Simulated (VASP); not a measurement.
Input of a VASP 6.6.1 run:

File INCAR:

```
SYSTEM = K3RbCd2Pb2
PREC = Accurate ; ENCUT = 400
EDIFF = 1E-6 ; ISMEAR = 0
SIGMA = 0.1 ; LREAL = .FALSE.
LASPH = .TRUE. ; NELM = 120
ALGO = Normal ; ISIF = 2
LWAVE = .FALSE. ; LCHARG = .FALSE.
GGA = PE ; NBANDS = 54
GGA_COMPAT = .FALSE.
```

The input KPOINTS:

```
Automatic mesh
0
G
  3 2 3
  0 0 0
```

POSCAR

```
K3RbCd2Pb2
1.0
   -6.6750250000      0.0630600000     -0.0001900000
    0.0421590000     -4.4762430000      5.8145810000
   -0.0418370000      4.3153040000      5.6882110000
K Rb Pb Cd
3 1 2 2
Direct
    0.7072736932      0.4551352572      1.0107671047
    0.7701272234      1.0115289049      0.6897143184
    0.2874702669      0.7036390256      0.9533785772
    0.2494762492      0.0220729142      0.3120771457
    0.7612066120      0.7613396701      0.2230120242
    0.2269851605      0.2514847578      0.8093726890
   -0.0049880771      0.4479086929      0.4865770058
    0.4696190795      0.5286236443      0.5354386871
```

Potentials or basis: VASP PAW PBE potentials, release 64 (K_sv, Rb_sv, Pb_d, Cd).

Command:

```bash
$ cat potpaw_PBE.64/K_sv/POTCAR potpaw_PBE.64/Rb_sv/POTCAR potpaw_PBE.64/Pb_d/POTCAR potpaw_PBE.64/Cd/POTCAR > POTCAR
$ mpirun -np 1 vasp_std > vasp.out
```

(1) Estimate the pressure.

(2) Predict the largest force.

Results:

(1) 0.5 GPa.

(2) 1.500 eV/Å.

Caveat: the k points lie up to 0.44 Å⁻¹ apart; forces of over 1 eV/Å act on the atoms, so gaps and moduli don't describe the material at rest.

Cost: the PBE single point behind this (8 atoms in its input) took 2 min on one MPI rank of Intel Xeon 8481C. The host was shared, so the time is rough.
